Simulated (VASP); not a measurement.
# ZnS (F-43m) in VASP: further runs

ZnS is run at these levels: PBE; tasks: single point.

Program: VASP 6.6.1. These are calculated values, not measurements. Logs are shortened: lines on timing, memory, paths and dates and some standing lists are left out, and cuts for length are marked.

## Step 1: The cell of the first run

It takes space group F-43m (No. 216, cubic). Conventional cell: a = 5.444 Å, b = 5.444 Å, c = 5.444 Å, α = 90.00°, β = 90.00°, γ = 90.00°. Within 3.1 Å of Zn (site symmetry -43m) lie 4 S at 2.36 Å. S (site symmetry -43m) has 4 Zn at 2.36 Å within 3.1 Å.

## Step 2: Single point, PBE

The input, INCAR:

```
SYSTEM = ZnS
PREC = Accurate
ENCUT = 500
EDIFF = 1E-6
ISMEAR = 0
SIGMA = 0.1
LREAL = .False.
LASPH = .True.
NELM = 120
ALGO = Normal
ISIF = 2
LWAVE = .False.
LCHARG = .True.
GGA = PE
LELF = .True.
LVHAR = .True.
NBANDS = 26
GGA_COMPAT = .False.
```

The input, KPOINTS:

```
regular mesh
0
Gamma
  6 6 4
  0 0 0
```

The input, POSCAR:

```
ZnS
1.0
    3.8492409128      0.0000000000      0.0000000000
    0.0000000000      3.8492409128      0.0000000000
    0.0000000000      0.0000000000      5.4436487253
Zn S
2 2
Direct
    0.0000000000      0.0000000000      0.0000000000
    0.5000000000      0.5000000000      0.5000000000
    0.0000000000      0.5000000000      0.2500000000
    0.5000000000      0.0000000000      0.7500000000
```

Potentials or basis: VASP PAW PBE potentials, release 64 (Zn, S).

The run is started by

```bash
> cat potpaw_PBE.64/Zn/POTCAR potpaw_PBE.64/S/POTCAR > POTCAR
> mpirun -np 1 vasp_std > vasp.out
```

OUTCAR:

```text
SYSTEM = ZnS
   PREC = Accurate
   ENCUT = 500
   EDIFF = 1E-6
   ISMEAR = 0
   LREAL = .False.
   LASPH = .True.
   NELM = 120
   ISIF = 2
   GGA = PE

 ion  position               nearest neighbor table
   1  0.000  0.000  0.000-   3 2.36   4 2.36   3 2.36   4 2.36
   2  0.500  0.500  0.500-   3 2.36   4 2.36   4 2.36   3 2.36
   3  0.000  0.500  0.250-   1 2.36   2 2.36   1 2.36   2 2.36
   4  0.500  0.000  0.750-   1 2.36   2 2.36   2 2.36   1 2.36

  LATTYP: Found a simple tetragonal cell.
 ALAT       =     3.8492409128
 C/A-ratio  =     1.4142135680

  Lattice vectors:

 A1 = (   3.8492409128,   0.0000000000,   0.0000000000)
 A2 = (   0.0000000000,   3.8492409128,   0.0000000000)
 A3 = (   0.0000000000,   0.0000000000,   5.4436487253)

Analysis of symmetry for initial positions (statically):
=====================================================================
 Subroutine PRICEL returns following result:

  LATTYP: Found a face centered cubic cell.
 ALAT       =     5.4436487145

  Lattice vectors:

 A1 = (  -1.9246204564,  -1.9246204564,  -2.7218243626)
 A2 = (   1.9246204564,  -1.9246204564,  -2.7218243626)
 A3 = (   0.0000000000,  -3.8492409128,   0.0000000000)

   2 primitive cells build up your supercell.

 Routine SETGRP: Setting up the symmetry group for a
 simple tetragonal supercell.

 Subroutine GETGRP returns: Found  8 space group operations
 (whereof  8 operations were pure point group operations)
 out of a pool of 16 trial point group operations.

The static configuration has the point symmetry D_2d.

Analysis of symmetry for dynamics (positions and initial velocities):
=====================================================================
 Subroutine PRICEL returns following result:

  LATTYP: Found a face centered cubic cell.
 ALAT       =     5.4436487145

  Lattice vectors:

 A1 = (  -1.9246204564,  -1.9246204564,  -2.7218243626)
 A2 = (   1.9246204564,  -1.9246204564,  -2.7218243626)
 A3 = (   0.0000000000,  -3.8492409128,   0.0000000000)

   2 primitive cells build up your supercell.

 Routine SETGRP: Setting up the symmetry group for a
 simple tetragonal supercell.

 Subroutine GETGRP returns: Found  8 space group operations
 (whereof  8 operations were pure point group operations)
 out of a pool of 16 trial point group operations.

The dynamic configuration has the point symmetry D_2d.

 Subroutine INISYM returns: Found  8 space group operations
 (whereof  8 operations are pure point group operations),
 and found     2 'primitive' translations

----------------------------------------------------------------------------------------

                                     Primitive cell

  volume of cell :      40.3283

  direct lattice vectors                    reciprocal lattice vectors
    -1.924620456 -1.924620456 -2.721824363    -0.259791482 -0.000000000 -0.183700318
     1.924620456 -1.924620456 -2.721824363     0.259791482 -0.000000000 -0.183700318
     0.000000000 -3.849240913  0.000000000     0.000000000 -0.259791482  0.183700318

  length of vectors
     3.849240920  3.849240920  3.849240913     0.318178284  0.318178284  0.318178284

  position of ions in fractional coordinates (direct lattice)
     0.000000000  0.000000000  0.000000000
     0.750000000  0.750000000  0.750000000

  ion indices of the primitive-cell ions
   primitive index   ion index
                 1           1
                 2           3

----------------------------------------------------------------------------------------

 KPOINTS: regular mesh

Automatic generation of k-mesh.
 Grid dimensions read from file:
 generate k-points for:    6    6    4

 Generating k-lattice:

  Cartesian coordinates                     Fractional coordinates (reciprocal lattice)
     0.043298580  0.000000000  0.000000000     0.166666667  0.000000000  0.000000000
     0.000000000  0.043298580  0.000000000     0.000000000  0.166666667  0.000000000
     0.000000000  0.000000000  0.045925079     0.000000000  0.000000000  0.250000000

  Length of vectors
     0.043298580  0.043298580  0.045925079

  Shift w.r.t. Gamma in fractional coordinates (k-lattice)
     0.000000000  0.000000000  0.000000000

 Subroutine IBZKPT returns following result:
 ===========================================

 Found     30 irreducible k-points:

 Following reciprocal coordinates:
            Coordinates               Weight
  0.000000  0.000000  0.000000      1.000000
  0.166667  0.000000  0.000000      4.000000
  0.333333  0.000000  0.000000      4.000000
  0.500000  0.000000  0.000000      2.000000
  0.166667  0.166667  0.000000      4.000000
  0.333333  0.166667  0.000000      8.000000
[... 16 lines left out ...]
  0.333333  0.000000  0.500000      4.000000
  0.500000  0.000000  0.500000      2.000000
 [... further k-points ...]
   k-points           NKPTS =     30   k-points in BZ     NKDIM =     30   number of bands    NBANDS=     26
   number of dos      NEDOS =    301   number of ions     NIONS =      4
   total plane-waves  NPLWV =  31360
   dimension x,y,z NGX =    28 NGY =   28 NGZ =   40
   dimension x,y,z NGXF=    56 NGYF=   56 NGZF=   80
   ions per type =               2   2
   NGX,Y,Z   is equivalent  to a cutoff of  12.09, 12.09, 12.22 a.u.
   NGXF,Y,Z  is equivalent  to a cutoff of  24.19, 24.19, 24.43 a.u.
 SYSTEM =  ZnS
   PREC   = accura    normal or accurate (medium, high low for compatibility)
   ISTART =      0    job   : 0-new  1-cont  2-samecut
   ICHARG =      2    charge: 1-file 2-atom 10-const
   ISPIN  =      1    spin polarized calculation?
   LNONCOLLINEAR =      F non collinear calculations
   LSORBIT =      F    spin-orbit coupling
   LASPH  =      T    aspherical Exc in radial PAW
   ENCUT  =  500.0 eV  36.75 Ry    6.06 a.u.   7.02  7.02  9.93*2*pi/ulx,y,z
   NELM   =    120;   NELMIN=  2; NELMDL= -5     # of ELM steps
   EDIFF  = 0.1E-05   stopping-criterion for ELM
   LREAL  =      F    real-space projection
   EDIFFG = 0.1E-04   stopping-criterion for IOM
   NSW    =      0    number of steps for IOM
   IBRION =     -1    ionic relax: 0-MD 1-quasi-New 2-CG
   NFREE  =      0    steps in history (QN), initial steepest desc. (CG)
   ISIF   =      2    stress and relaxation
   ISYM   =      2    0-nonsym 1-usesym 2-fastsym
   POTIM  = 0.5000    time-step for ionic-motion
   TEBEG  =    0.0;   TEEND  =   0.0 temperature during run
   PSTRESS=    0.0 pullay stress
   NELECT =      36.0000    total number of electrons
   NUPDOWN=      -1.0000    fix difference up-down
   EMIN   =  10.00;   EMAX   =-10.00  energy-range for DOS
   EFERMI =   0.00;   METHOD = LEGACY
   ISMEAR =     0;   SIGMA  =   0.10  broadening in eV -4-tet -1-fermi 0-gaus
   EFERMI_NEDOS =   21; number of points for ismear=-14 and -15
   IALGO  =     38    algorithm
   IMIX   =      4    mixing-type and parameters
     AMIX     =   0.40;   BMIX     =  1.00
     AMIX_MAG =   1.60;   BMIX_MAG =  1.00
  volume/ion in A,a.u.               =      20.16       136.07
  Fermi-wavevector in a.u.,A,eV,Ry     =   1.251110  2.364255 21.296884  1.565277
  Thomas-Fermi vector in A             =   2.385073
   LORBIT       =      0    0 simple, 1 ext, 2 COOP (PROOUT), +10 PAW based schemes
   GGA     = PE    functional components
   LHFCALC =     F    Hartree Fock is set to
   AEXX    =    0.0000 exact exchange contribution
   IVDW    =     0    specifies the selected vdW correction
   LEPSILON=     F    determine dielectric tensor
   LRPA    =     F    only Hartree local field effects (RPA)
 non-spin polarized calculation
 Gauss-broadening in eV      SIGMA  =   0.10
  energy-cutoff  :      500.00
  volume of cell :       80.66
 maximum number of plane-waves:      2072
   NGX = 15   NGY = 15   NGZ = 19

 number of electron      35.9999936 magnetization

 Free energy of the ion-electron system (eV)
  ---------------------------------------------------
  ext. energy  EPLUGINS =         0.00000000
  ---------------------------------------------------
  free energy    TOTEN  =       -13.70251698 eV

  energy without entropy =      -13.70251698  energy(sigma->0) =      -13.70251698

 E-fermi :   2.3240     XC(G=0):  -9.5268

 val. band max:        1.9056940119   @ k =   0.0000   0.0000   0.0000
 cond. band min:       3.9241601267   @ k =   0.0000   0.0000   0.0000
 fundamental gap:      2.0184661148
 Fermi energy:         2.3240377369

 k-point     1 :       0.0000    0.0000    0.0000
  band No.  band energies     occupation
      1     -11.0844      2.00000
      2      -9.8991      2.00000
      3      -4.3570      2.00000
      4      -4.3490      2.00000
      5      -4.3490      2.00000
      6      -4.3490      2.00000
[... 18 lines left out ...]
     25      12.7315      0.00000
     26      13.6450      0.00000

 k-point     2 :       0.1667    0.0000    0.0000
  band No.  band energies     occupation
      1     -10.9517      2.00000
      2      -9.9020      2.00000
      3      -4.3492      2.00000
      4      -4.3284      2.00000
      5      -4.3181      2.00000
      6      -4.2987      2.00000
[... 18 lines left out ...]
     25      11.7972      0.00000
     26      12.5042      0.00000

 k-point     3 :       0.3333    0.0000    0.0000
  band No.  band energies     occupation
      1     -10.6099      2.00000
      2      -9.9739      2.00000
      3      -4.2977      2.00000
      4      -4.2737      2.00000
      5      -4.2560      2.00000
      6      -4.2392      2.00000
[... 18 lines left out ...]
     25      10.6520      0.00000
     26      10.9015      0.00000

 k-point     4 :       0.5000    0.0000    0.0000
  band No.  band energies     occupation
      1     -10.2216      2.00000
      2     -10.2216      2.00000
      3      -4.2293      2.00000
      4      -4.2293      2.00000
      5      -4.1995      2.00000
      6      -4.1995      2.00000
[... 18 lines left out ...]
     25       9.7921      0.00000
     26       9.7921      0.00000

 k-point     5 :       0.1667    0.1667    0.0000
  band No.  band energies     occupation
      1     -10.8247      2.00000
      2      -9.8949      2.00000
      3      -4.3750      2.00000
      4      -4.2835      2.00000
      5      -4.2835      2.00000
      6      -4.2515      2.00000
[... 18 lines left out ...]
     25      10.8520      0.00000
     26      10.9114      0.00000

 k-point     6 :       0.3333    0.1667    0.0000
  band No.  band energies     occupation
      1     -10.5013      2.00000
      2      -9.9375      2.00000
      3      -4.3560      2.00000
      4      -4.2159      2.00000
      5      -4.2157      2.00000
      6      -4.2033      2.00000
[... 427 lines left out ...]
 k-point    21 :       0.0000    0.0000    0.5000
  band No.  band energies     occupation
      1     -10.5439      2.00000
      2     -10.5439      2.00000
      3      -4.3868      2.00000
      4      -4.3868      2.00000
      5      -4.2092      2.00000
      6      -4.2092      2.00000
[... 18 lines left out ...]
     25      10.4082      0.00000
     26      10.4082      0.00000

 k-point    22 :       0.1667    0.0000    0.5000
  band No.  band energies     occupation
      1     -10.4629      2.00000
      2     -10.4629      2.00000
      3      -4.3284      2.00000
      4      -4.3284      2.00000
      5      -4.2163      2.00000
      6      -4.2163      2.00000
[... 18 lines left out ...]
     25       9.9805      0.00000
     26       9.9805      0.00000

 k-point    23 :       0.3333    0.0000    0.5000
  band No.  band energies     occupation
      1     -10.2899      2.00000
      2     -10.2899      2.00000
      3      -4.2509      2.00000
      4      -4.2509      2.00000
      5      -4.2313      2.00000
      6      -4.2313      2.00000
[... 18 lines left out ...]
     25      10.0990      0.00000
     26      10.0990      0.00000

 k-point    24 :       0.5000    0.0000    0.5000
  band No.  band energies     occupation
      1     -10.1971      2.00000
      2     -10.1971      2.00000
      3      -4.2392      2.00000
      4      -4.2392      2.00000
      5      -4.2392      2.00000
      6      -4.2392      2.00000
[... 18 lines left out ...]
     25      10.6990      0.00000
     26      10.6990      0.00000

 [... further k-points ...]

------------------------ aborting loop because EDIFF is reached ----------------------------------------

  FORCE on cell =-STRESS in cart. coord.  units (eV):
  Direction    XX          YY          ZZ          XY          YZ          ZX
  --------------------------------------------------------------------------------------
  -------------------------------------------------------------------------------------
  Total        0.0699382      0.0699382      0.0559693      0.0000000      0.0000000      0.0000000
  in kB        1.3892636      1.3892636      1.1117825      0.0000000      0.0000000      0.0000000
  external PRESSURE =       1.2967699 kB  Pullay stress =       0.0000000 kB

 VOLUME and BASIS-vectors are now :
 -----------------------------------------------------------------------------
  energy-cutoff  :      500.00
  volume of cell :       80.66
      direct lattice vectors                 reciprocal lattice vectors
     3.849240913  0.000000000  0.000000000     0.259791482  0.000000000  0.000000000
     0.000000000  3.849240913  0.000000000     0.000000000  0.259791482  0.000000000
     0.000000000  0.000000000  5.443648725     0.000000000  0.000000000  0.183700318

 POSITION                                       TOTAL-FORCE (eV/Angst)
 -----------------------------------------------------------------------------------
      0.00000      0.00000      0.00000        -0.000000      0.000000     -0.000000
      1.92462      1.92462      2.72182         0.000000     -0.000000      0.000000
      0.00000      1.92462      1.36091         0.000000     -0.000000     -0.000000
      1.92462      0.00000      4.08274         0.000000     -0.000000     -0.000000
 -----------------------------------------------------------------------------------
    total drift:                                0.000000      0.000000      0.000000

  FREE ENERGIE OF THE ION-ELECTRON SYSTEM (eV)
  ---------------------------------------------------
  free  energy   TOTEN  =       -13.7025169764 eV

  energy  without entropy=      -13.7025169764  energy(sigma->0) =      -13.70251698
```

Wall time 59 s (1 thread of Intel Xeon 8481C, shared host); peak memory 0.2 GiB.

What came out:

```yaml
Free_energy: -13.7025 eV
Pressure: 0.1 GPa
Band_gap_on_the_k_mesh: 2.02 eV
```

Levels at points of the mesh, in eV from the valence-band top:
| k point | band 14 | band 15 | band 16 | band 17 | band 18 | band 19 | band 20 | band 21 | band 22 | band 23 |
| --- | --- | --- | --- | --- | --- | --- | --- | --- | --- | --- |
| (0.00, 0.00, 0.00) | -2.14 | -2.14 | 0.00 | 0.00 | 0.00 | 2.02 | 3.46 | 4.07 | 6.41 | 6.41 |
| (0.50, 0.00, 0.00) | -3.88 | -2.43 | -2.43 | -0.87 | -0.87 | 4.78 | 4.78 | 6.66 | 6.66 | 7.25 |
| (0.50, 0.50, 0.00) | -4.47 | -2.14 | -2.14 | -2.14 | -2.14 | 3.46 | 3.46 | 4.07 | 4.07 | 10.83 |
| (0.00, 0.00, 0.50) | -2.54 | -1.19 | -1.19 | -1.19 | -1.19 | 4.44 | 4.44 | 4.58 | 4.58 | 8.50 |
| (0.50, 0.00, 0.50) | -5.15 | -0.83 | -0.83 | -0.83 | -0.83 | 3.27 | 3.27 | 6.94 | 6.94 | 6.94 |
| (0.50, 0.50, 0.50) | -4.48 | -2.64 | -2.64 | -2.63 | -2.63 | 5.71 | 5.71 | 5.94 | 5.94 | 7.83 |

## Step 3: Single point, PBE

The input, INCAR:

```
PREC = Accurate
ENCUT = 500
EDIFF = 1E-6
ISMEAR = 0
SIGMA = 0.02
LREAL = False
LASPH = True
NELM = 120
ALGO = Normal
ISIF = 2
LWAVE = False
LCHARG = False
GGA = PE
NBANDS = 26
GGA_COMPAT = False
```

The input, KPOINTS:

```
Automatic mesh
0
Gamma
  8 8 6
```

POSCAR is that of step 2.

Potentials or basis: VASP PAW PBE potentials, release 64 (Zn, S).

The run is started by

```bash
> cat potpaw_PBE.64/Zn/POTCAR potpaw_PBE.64/S/POTCAR > POTCAR
> mpirun -np 1 vasp_std > vasp.out
```

It took 1.8 min on 1 thread of Intel Xeon 8481C, shared host; peak memory 0.24 GiB.

The run converged. Its results:

- Free energy: -13.7046 eV
- Pressure: 0.1 GPa
- Band gap on the k mesh: 2.02 eV

Levels at points of the mesh, in eV from the valence-band top:
```tsv
k point	band 14	band 15	band 16	band 17	band 18	band 19	band 20	band 21	band 22	band 23
(0.00, 0.00, 0.00)	-2.14	-2.14	0.00	0.00	0.00	2.02	3.46	4.07	6.41	6.41
(0.50, 0.00, 0.00)	-3.88	-2.43	-2.43	-0.87	-0.87	4.78	4.78	6.66	6.66	7.25
(0.50, 0.50, 0.00)	-4.47	-2.14	-2.14	-2.14	-2.14	3.46	3.46	4.07	4.07	10.83
(0.00, 0.00, 0.50)	-2.54	-1.19	-1.19	-1.19	-1.19	4.44	4.44	4.58	4.58	8.50
(0.50, 0.00, 0.50)	-5.15	-0.83	-0.83	-0.83	-0.83	3.27	3.27	6.94	6.94	6.94
(0.50, 0.50, 0.50)	-4.48	-2.64	-2.64	-2.63	-2.63	5.71	5.71	5.94	5.94	7.83
```

## Step 4: Single point, PBE

The input, INCAR:

```
SYSTEM = ZnS
PREC     = Accurate       ! precision mode
ENCUT    = 500            ! plane-wave cutoff, eV
EDIFF    = 1E-6           ! SCF threshold, eV
ISMEAR   = 0              ! smearing method
SIGMA    = 0.02           ! smearing width, eV
LREAL    = .FALSE.        ! projectors in reciprocal space
LASPH    = .TRUE.         ! aspherical terms in the spheres
NELM     = 120            ! most SCF steps
ALGO     = Normal         ! electronic algorithm
ISIF     = 2              ! what is computed and relaxed
LWAVE    = .FALSE.        ! write WAVECAR
LCHARG   = .FALSE.        ! write CHGCAR
GGA      = PE             ! functional
NBANDS   = 26             ! bands
GGA_COMPAT= .FALSE.
```

The input, KPOINTS:

```
regular mesh
0
G
  8 8 6
  0 0 0
```

POSCAR is that of step 3.

The run is started by

```bash
> cat potpaw_PBE.64/Zn/POTCAR potpaw_PBE.64/S/POTCAR > POTCAR
> mpirun -np 1 vasp_std > vasp.out
```

It took 80 s on 1 thread of Intel Xeon 8481C, shared host; peak memory 0.24 GiB.

It converged, with:

| Item | Value |
| --- | --- |
| Free energy | -13.7046 eV |
| Pressure | 0.1 GPa |
| Band gap on the k mesh | 2.02 eV |

Levels at points of the mesh, in eV from the valence-band top:
```tsv
k point	band 14	band 15	band 16	band 17	band 18	band 19	band 20	band 21	band 22	band 23
(0.00, 0.00, 0.00)	-2.14	-2.14	0.00	0.00	0.00	2.02	3.46	4.07	6.41	6.41
(0.50, 0.00, 0.00)	-3.88	-2.43	-2.43	-0.87	-0.87	4.78	4.78	6.66	6.66	7.25
(0.50, 0.50, 0.00)	-4.47	-2.14	-2.14	-2.14	-2.14	3.46	3.46	4.07	4.07	10.83
(0.00, 0.00, 0.50)	-2.54	-1.19	-1.19	-1.19	-1.19	4.44	4.44	4.58	4.58	8.50
(0.50, 0.00, 0.50)	-5.15	-0.83	-0.83	-0.83	-0.83	3.27	3.27	6.94	6.94	6.94
(0.50, 0.50, 0.50)	-4.48	-2.64	-2.64	-2.63	-2.63	5.71	5.71	5.94	5.94	7.83
```
